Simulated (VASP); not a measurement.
Wanted: the native input for a VASP 6.6.1 run.

| Property | Result |
| --- | --- |
| Task | single point |
| Functional | PBE |
| Potentials or basis | VASP PAW PBE potentials, release 64 (Ge_d, N) |
| Cutoff | 600 eV |
| k mesh | 6 × 6 × 8 |
| Occupations | fermi-dirac, width 0.02 eV |
| Spin | no spin polarisation |
| Dipole correction | no |
| Further INCAR settings | ALGO = Normal; EDIFF = 1e-06; NBANDS = 75 |

The structure of Ge3N4 lies in POSCAR:

```
Ge3N4
1.0
    7.8830488945      0.0000000000      0.0000000000
   -3.9415244473      6.8269206019      0.0000000000
    0.0000000000      0.0000000000      3.1108566313
Ge N
6 8
Direct
    0.8328819967      0.2379944650      0.7500000000
    0.5948875317      0.8328819967      0.2500000000
    0.2379944650      0.4051124683      0.2500000000
    0.7620055350      0.5948875317      0.7500000000
    0.4051124683      0.1671180033      0.7500000000
    0.1671180033      0.7620055350      0.2500000000
    0.6666666667      0.3333333333      0.7500000000
    0.3333333333      0.6666666667      0.2500000000
    0.6704883288      0.9733080909      0.7500000000
    0.6971802379      0.6704883288      0.2500000000
    0.9733080909      0.3028197621      0.2500000000
    0.0266919091      0.6971802379      0.7500000000
    0.3295116712      0.0266919091      0.2500000000
    0.3028197621      0.3295116712      0.7500000000
```

This cell differs from its parent crystal: epitaxial xy strain -2.0%.

These files were run (other wordings do the same):

INCAR

```
  ALGO = Normal
  EDIFF = 1E-6
  ENCUT = 600
  GGA = PE
  GGA_COMPAT = F
  ISIF = 2
  ISMEAR = -1
  LASPH = T
  LCHARG = F
  LREAL = F
  LWAVE = F
  NBANDS = 75
  NELM = 120
  PREC = Accurate
  SIGMA = 0.02
```

KPOINTS

```
k-points
0
Gamma
  6 6 8
```

Potentials or basis: VASP PAW PBE potentials, release 64 (Ge_d, N).

Command:

```console
$ cat potpaw_PBE.64/Ge_d/POTCAR potpaw_PBE.64/N/POTCAR > POTCAR
$ mpirun -np 1 vasp_std > vasp.out
```

Results of the run:

```json
{
 "Pressure": "11.7 GPa",
 "Largest force": "0.082 eV/Å",
 "Band gap on the k mesh": "2.52 eV (least direct gap 2.57 eV)"
}
```

Caveat: the cell differs from its parent crystal (epitaxial xy strain -2.0%); the stress differs along the axes, from 6 to 14 GPa.

Wall time 16 min on 1 thread of Intel(R) Xeon(R) Platinum 8259CL CPU @ 2.50GHz (Skylake/Cascade Lake) (shared host), peak memory 0.6 GiB.
